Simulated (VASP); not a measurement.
MoS2, 3 atoms in the cell. The cell holds a slab with vacuum, 3 atoms: a = 3.185 Å, b = 3.185 Å, c = 30.573 Å, α = 90.00°, β = 90.00°, γ = 120.00°. 

| Property | Result |
| --- | --- |
| Program | VASP 6.6.1 |
| Task | single point |
| Functional | PBE |
| Potentials or basis | VASP PAW PBE potentials, release 64 (Mo_sv, S) |
| Cutoff | 520 eV |
| k mesh | 12 × 12 × 1 |
| Occupations | fermi-dirac, width 0.02 eV |
| Spin | no spin polarisation |
| Dipole correction | yes |
| Further INCAR settings | ALGO = Normal; EDIFF = 1e-06; NBANDS = 20 |

Potentials or basis: VASP PAW PBE potentials, release 64 (Mo_sv, S).

Launch:

```console
$ cat potpaw_PBE.64/Mo_sv/POTCAR potpaw_PBE.64/S/POTCAR > POTCAR
$ mpirun -np 1 vasp_std > vasp.out
```

Hardware: 1 thread of Intel(R) Xeon(R) 6975P-C (Granite Rapids), with other jobs on the host.

Problem. How long does it take, and how much memory?

Solution. Wall time 64 s on 1 thread of Intel(R) Xeon(R) 6975P-C (Granite Rapids) (shared host), peak memory 0.4 GiB. Counts: scf iterations 23, k points 19.
